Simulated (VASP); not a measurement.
# AlGaAs2 (P1) in VASP: single point with PBE

Aim: the single point of AlGaAs2 with PBE.

Program: VASP 6.6.1. These are calculated values, not measurements. Logs are shortened: lines on timing, memory, paths and dates and some standing lists are left out, and cuts for length are marked.

## (1) The cell of the first run

The typed cell holds 16 atoms: a = 8.049 Å, b = 8.049 Å, c = 5.675 Å, α = 90.00°, β = 90.00°, γ = 90.00°.

## (2) Single point, PBE

Contents of INCAR:

```
  PREC = Accurate
  ENCUT = 520
  EDIFF = 1E-7
  ISMEAR = -1
  SIGMA = 0.086
  LREAL = Auto
  LASPH = True
  NELM = 80
  ALGO = Normal
  ISIF = 2
  LWAVE = False
  LCHARG = False
  GGA = PE
  NBANDS = 66
```

Contents of KPOINTS:

```
Automatic mesh
0
Gamma
  2 2 2
```

Contents of POSCAR:

```
AlGaAs2
1.0
    8.0489100000      0.0000000000      0.0000000000
    0.0000000000      8.0489100000      0.0000000000
    0.0000000000      0.0000000000      5.6749140000
Al As Ga
4 8 4
Direct
   -0.0037080797      0.0045270726      0.0045623599
   -0.0029430072      0.4861322838      0.0017767670
    0.5018949150     -0.0000366509      0.0018654027
    0.5096891380      0.5116964906      0.0076649620
    0.0053489230      0.2468657247      0.2563011528
    0.2438940179      0.0070736286      0.7520117485
   -0.0032319904      0.7444344638      0.2514039860
    0.2469186511      0.4937092103      0.7523201233
    0.4948379346      0.2522187476      0.2443392094
    0.7612364904      0.0001120649      0.7457221378
    0.4970784864      0.7448679386      0.2471318508
    0.7538853087      0.5070005752      0.7408247949
    0.2551989027      0.2482660385      0.5024638259
    0.2591066368      0.7588779102      0.4874006901
    0.7486967801      0.2479125745      0.5039385619
    0.7448978806      0.7464447981      0.5028504397
```

Potentials or basis: VASP PAW PBE potentials, release 64 (Al, As, Ga_d).

Run with:

```sh
cat potpaw_PBE.64/Al/POTCAR potpaw_PBE.64/As/POTCAR potpaw_PBE.64/Ga_d/POTCAR > POTCAR
mpirun -np 1 vasp_std > vasp.out
```

OUTCAR:

```text
PREC = Accurate
   ENCUT = 520
   EDIFF = 1E-7
   ISMEAR = -1
   LREAL = Auto
   LASPH = True
   NELM = 80
   ISIF = 2
   GGA = PE

 ion  position               nearest neighbor table
   1  0.996  0.005  0.005-  10 2.40   5 2.42   6 2.45   7 2.52
   2  0.997  0.486  0.002-   5 2.41  12 2.46   8 2.46   7 2.52
   3  0.502  1.000  0.002-   9 2.45  11 2.48   6 2.52  10 2.54
   4  0.510  0.512  0.008-  11 2.32  12 2.48   9 2.49   8 2.57
   5  0.005  0.247  0.256-   2 2.41   1 2.42  13 2.45  15 2.50
   6  0.244  0.007  0.752-  13 2.40   1 2.45  14 2.50   3 2.52
[... 8 lines left out ...]
  15  0.749  0.248  0.504-  10 2.42  12 2.48   5 2.50   9 2.52
  16  0.745  0.746  0.503-  12 2.35  11 2.47  10 2.47   7 2.48

  LATTYP: Found a simple tetragonal cell.
 ALAT       =     8.0489100000
 C/A-ratio  =     0.7050537278

  Lattice vectors:

 A1 = (   8.0489100000,   0.0000000000,   0.0000000000)
 A2 = (   0.0000000000,   8.0489100000,   0.0000000000)
 A3 = (   0.0000000000,   0.0000000000,   5.6749140000)

Analysis of symmetry for initial positions (statically):
=====================================================================
 Subroutine PRICEL returns:
 Original cell was already a primitive cell.

 Routine SETGRP: Setting up the symmetry group for a
 simple tetragonal supercell.

 Subroutine GETGRP returns: Found  1 space group operations
 (whereof  1 operations were pure point group operations)
 out of a pool of 16 trial point group operations.

The static configuration has the point symmetry C_1 .

Analysis of symmetry for dynamics (positions and initial velocities):
=====================================================================
 Subroutine PRICEL returns:
 Original cell was already a primitive cell.

 Routine SETGRP: Setting up the symmetry group for a
 simple tetragonal supercell.

 Subroutine GETGRP returns: Found  1 space group operations
 (whereof  1 operations were pure point group operations)
 out of a pool of 16 trial point group operations.

The dynamic configuration has the point symmetry C_1 .

 Subroutine INISYM returns: Found  1 space group operations
 (whereof  1 operations are pure point group operations),
 and found     1 'primitive' translations

----------------------------------------------------------------------------------------

                                     Primitive cell

  volume of cell :     367.6490

  direct lattice vectors                    reciprocal lattice vectors
     8.048910000  0.000000000  0.000000000     0.124240425  0.000000000  0.000000000
     0.000000000  8.048910000  0.000000000     0.000000000  0.124240425  0.000000000
     0.000000000  0.000000000  5.674914000     0.000000000  0.000000000  0.176214124

  length of vectors
     8.048910000  8.048910000  5.674914000     0.124240425  0.124240425  0.176214124

  position of ions in fractional coordinates (direct lattice)
     0.996291920  0.004527073  0.004562360
     0.997056993  0.486132284  0.001776767
     0.501894915  0.999963349  0.001865403
     0.509689138  0.511696491  0.007664962
     0.005348923  0.246865725  0.256301153
     0.243894018  0.007073629  0.752011749
[... 8 lines left out ...]
     0.748696780  0.247912574  0.503938562
     0.744897881  0.746444798  0.502850440

  ion indices of the primitive-cell ions
   primitive index   ion index
                 1           1
                 2           2
                 3           3
                 4           4
                 5           5
                 6           6
[... 8 lines left out ...]
                15          15
                16          16

----------------------------------------------------------------------------------------

 KPOINTS: Automatic mesh

Automatic generation of k-mesh.
 Grid dimensions read from file:
 generate k-points for:    2    2    2

 Generating k-lattice:

  Cartesian coordinates                     Fractional coordinates (reciprocal lattice)
     0.062120213  0.000000000  0.000000000     0.500000000  0.000000000  0.000000000
     0.000000000  0.062120213  0.000000000     0.000000000  0.500000000  0.000000000
     0.000000000  0.000000000  0.088107062     0.000000000  0.000000000  0.500000000

  Length of vectors
     0.062120213  0.062120213  0.088107062

  Shift w.r.t. Gamma in fractional coordinates (k-lattice)
     0.000000000  0.000000000  0.000000000

 Subroutine IBZKPT returns following result:
 ===========================================

 Found      8 irreducible k-points:

 Following reciprocal coordinates:
            Coordinates               Weight
  0.000000  0.000000  0.000000      1.000000
  0.500000  0.000000  0.000000      1.000000
  0.000000  0.500000  0.000000      1.000000
  0.500000  0.500000  0.000000      1.000000
  0.000000  0.000000  0.500000      1.000000
  0.500000  0.000000  0.500000      1.000000
  0.000000  0.500000  0.500000      1.000000
  0.500000  0.500000  0.500000      1.000000
   k-points           NKPTS =      8   k-points in BZ     NKDIM =      8   number of bands    NBANDS=     66
   number of dos      NEDOS =    301   number of ions     NIONS =     16
   total plane-waves  NPLWV = 151200
   dimension x,y,z NGX =    60 NGY =   60 NGZ =   42
   dimension x,y,z NGXF=   120 NGYF=  120 NGZF=   84
   ions per type =               4   8   4
   NGX,Y,Z   is equivalent  to a cutoff of  12.39, 12.39, 12.30 a.u.
   NGXF,Y,Z  is equivalent  to a cutoff of  24.79, 24.79, 24.61 a.u.
 SYSTEM =  unknown system
   PREC   = accura    normal or accurate (medium, high low for compatibility)
   ISTART =      0    job   : 0-new  1-cont  2-samecut
   ICHARG =      2    charge: 1-file 2-atom 10-const
   ISPIN  =      1    spin polarized calculation?
   LNONCOLLINEAR =      F non collinear calculations
   LSORBIT =      F    spin-orbit coupling
   LASPH  =      T    aspherical Exc in radial PAW
   ENCUT  =  520.0 eV  38.22 Ry    6.18 a.u.  14.97 14.97 10.55*2*pi/ulx,y,z
   NELM   =     80;   NELMIN=  2; NELMDL= -5     # of ELM steps
   EDIFF  = 0.1E-06   stopping-criterion for ELM
   LREAL  =      T    real-space projection
   EDIFFG = 0.1E-05   stopping-criterion for IOM
   NSW    =      0    number of steps for IOM
   IBRION =     -1    ionic relax: 0-MD 1-quasi-New 2-CG
   NFREE  =      0    steps in history (QN), initial steepest desc. (CG)
   ISIF   =      2    stress and relaxation
   ISYM   =      2    0-nonsym 1-usesym 2-fastsym
   POTIM  = 0.5000    time-step for ionic-motion
   TEBEG  =    0.0;   TEEND  =   0.0 temperature during run
   PSTRESS=    0.0 pullay stress
   NELECT =     104.0000    total number of electrons
   NUPDOWN=      -1.0000    fix difference up-down
   EMIN   =  10.00;   EMAX   =-10.00  energy-range for DOS
   EFERMI =   0.00;   METHOD = LEGACY
   ISMEAR =    -1;   SIGMA  =   0.09  broadening in eV -4-tet -1-fermi 0-gaus
   EFERMI_NEDOS =   21; number of points for ismear=-14 and -15
   IALGO  =     38    algorithm
   IMIX   =      4    mixing-type and parameters
     AMIX     =   0.40;   BMIX     =  1.00
     AMIX_MAG =   1.60;   BMIX_MAG =  1.00
  volume/ion in A,a.u.               =      22.98       155.06
  Fermi-wavevector in a.u.,A,eV,Ry     =   1.074669  2.030830 15.713557  1.154914
  Thomas-Fermi vector in A             =   2.210504
   LORBIT       =      0    0 simple, 1 ext, 2 COOP (PROOUT), +10 PAW based schemes
   GGA     = PE    functional components
   LHFCALC =     F    Hartree Fock is set to
   AEXX    =    0.0000 exact exchange contribution
   IVDW    =     0    specifies the selected vdW correction
   LEPSILON=     F    determine dielectric tensor
   LRPA    =     F    only Hartree local field effects (RPA)
 non-spin polarized calculation
  energy-cutoff  :      520.00
  volume of cell :      367.65
 maximum number of plane-waves:      9918
 NGX is ok and might be reduce to    60
   NGX = 29   NGY = 29   NGZ = 21

 number of electron     104.0000000 magnetization

 Free energy of the ion-electron system (eV)
  ---------------------------------------------------
  ext. energy  EPLUGINS =         0.00000000
  ---------------------------------------------------
  free energy    TOTEN  =       -69.54789413 eV

  energy without entropy =      -69.54455081  energy(sigma->0) =      -69.54622247

 E-fermi :   4.3197     XC(G=0):  -9.2451

 val. band max:        3.8782017646   @ k =   0.0000   0.0000   0.0000
 cond. band min:       4.7661843462   @ k =   0.0000   0.0000   0.0000
 fundamental gap:      0.8879825817
 Fermi energy:         4.3197019303

 k-point     1 :       0.0000    0.0000    0.0000
  band No.  band energies     occupation
      1     -10.9819      2.00000
      2     -10.9514      2.00000
      3     -10.9408      2.00000
      4     -10.8731      2.00000
      5     -10.8593      2.00000
      6     -10.8560      2.00000
[... 56 lines left out ...]
     63       7.0342      0.00000
     64       7.7329      0.00000

 k-point     2 :       0.5000    0.0000    0.0000
  band No.  band energies     occupation
      1     -10.9814      2.00000
      2     -10.9500      2.00000
      3     -10.9390      2.00000
      4     -10.8722      2.00000
      5     -10.8591      2.00000
      6     -10.8530      2.00000
[... 56 lines left out ...]
     63       7.4927      0.00000
     64       7.5418      0.00000

 k-point     3 :       0.0000    0.5000    0.0000
  band No.  band energies     occupation
      1     -10.9801      2.00000
      2     -10.9500      2.00000
      3     -10.9394      2.00000
      4     -10.8722      2.00000
      5     -10.8591      2.00000
      6     -10.8569      2.00000
[... 324 lines left out ...]
     63       7.9300      0.00000
     64       8.0178      0.00000

 k-point     8 :       0.5000    0.5000    0.5000
  band No.  band energies     occupation
      1     -10.9819      2.00000
      2     -10.9505      2.00000
      3     -10.9395      2.00000
      4     -10.8706      2.00000
      5     -10.8587      2.00000
      6     -10.8551      2.00000
[... 56 lines left out ...]
     63       9.2146      0.00000
     64       9.2560      0.00000
 [bands above 64 left out]

------------------------ aborting loop because EDIFF is reached ----------------------------------------

  FORCE on cell =-STRESS in cart. coord.  units (eV):
  Direction    XX          YY          ZZ          XY          YZ          ZX
  --------------------------------------------------------------------------------------
  -------------------------------------------------------------------------------------
  Total        4.7505235      7.3634052      4.2300312     -0.2432141      0.2928339     -0.7970399
  in kB       20.7023014     32.0889758     18.4340485     -1.0599027      1.2761407     -3.4734192
  external PRESSURE =      23.7417752 kB  Pullay stress =       0.0000000 kB

 VOLUME and BASIS-vectors are now :
 -----------------------------------------------------------------------------
  energy-cutoff  :      520.00
  volume of cell :      367.65
      direct lattice vectors                 reciprocal lattice vectors
     8.048910000  0.000000000  0.000000000     0.124240425  0.000000000  0.000000000
     0.000000000  8.048910000  0.000000000     0.000000000  0.124240425  0.000000000
     0.000000000  0.000000000  5.674914000     0.000000000  0.000000000  0.176214124

 POSITION                                       TOTAL-FORCE (eV/Angst)
 -----------------------------------------------------------------------------------
      8.01906      0.03644      0.02589         0.328417     -0.681922      0.295586
      8.02522      3.91284      0.01008         0.242570      0.809308     -0.096899
      4.03971      8.04862      0.01059         0.086574      0.094169     -0.490128
      4.10244      4.11860      0.04350        -0.593836     -1.379646     -1.162889
      0.04305      1.98700      1.45449        -0.475438     -0.061307      0.105601
      1.96308      0.05693      4.26760         0.623320     -0.679791      0.178352
[... 8 lines left out ...]
      6.02619      1.99543      2.85981        -0.179543      0.244791     -0.446143
      5.99562      6.00807      2.85363         0.426888      0.701085     -0.511194
 -----------------------------------------------------------------------------------
    total drift:                               -0.009939     -0.013886      0.003708

  FREE ENERGIE OF THE ION-ELECTRON SYSTEM (eV)
  ---------------------------------------------------
  free  energy   TOTEN  =       -69.5478941310 eV

  energy  without entropy=      -69.5445508100  energy(sigma->0) =      -69.54622247
```

Wall time 3.9 min (1 thread of Intel Xeon Platinum 8259CL at 2.50GHz (Skylake/Cascade Lake), shared host); peak memory 0.44 GiB.

Results:

```yaml
Free_energy: -69.5479 eV
Pressure: 2.4 GPa
Largest_force: 1.900 eV/Å
Band_gap_on_the_k_mesh: 0.89 eV
```

Forces on the atoms (eV/Å):
```
Al   0.328 -0.682  0.296
Al   0.243  0.809 -0.097
Al   0.087  0.094 -0.490
Al  -0.594 -1.380 -1.163
As  -0.475 -0.061  0.106
As   0.623 -0.680  0.178
As   0.140  0.140 -0.436
As   0.624  0.853  0.098
As   0.717  0.023  0.052
As  -1.065 -0.153  0.338
As   0.695  1.179  0.162
As  -0.250 -0.885  0.853
Ga  -0.047  0.321  0.041
Ga  -1.274 -0.524  1.021
Ga  -0.180  0.245 -0.446
Ga   0.427  0.701 -0.511
```

Stress tensor (GPa, compression positive):
```
 2.07 -0.11 -0.35
-0.11  3.21  0.13
-0.35  0.13  1.84
```

Levels at points of the mesh, in eV from the valence-band top:
| k point | band 50 | band 51 | band 52 | band 53 | band 54 | band 55 |
| --- | --- | --- | --- | --- | --- | --- |
| (0.00, 0.00, 0.00) | -0.11 | -0.07 | 0.00 | 0.89 | 1.17 | 1.35 |
| (0.50, 0.00, 0.00) | -1.14 | -0.48 | -0.17 | 1.75 | 1.98 | 2.38 |
| (0.00, 0.50, 0.00) | -1.17 | -0.31 | -0.19 | 1.86 | 1.96 | 2.43 |
| (0.50, 0.50, 0.00) | -1.40 | -1.36 | -1.23 | 2.01 | 2.09 | 2.14 |
| (0.00, 0.00, 0.50) | -0.92 | -0.87 | -0.72 | 0.91 | 1.00 | 1.83 |
| (0.50, 0.00, 0.50) | -1.38 | -1.27 | -1.00 | 2.01 | 2.24 | 2.62 |
| (0.00, 0.50, 0.50) | -1.28 | -1.20 | -1.12 | 2.11 | 2.20 | 2.77 |
| (0.50, 0.50, 0.50) | -1.02 | -0.89 | -0.78 | 2.50 | 2.63 | 2.69 |

Caveat: the k points lie up to 0.55 Å⁻¹ apart; the atoms stand as in a frame of molecular dynamics; forces of over 1 eV/Å act on the atoms, so gaps and moduli don't describe the material at rest.
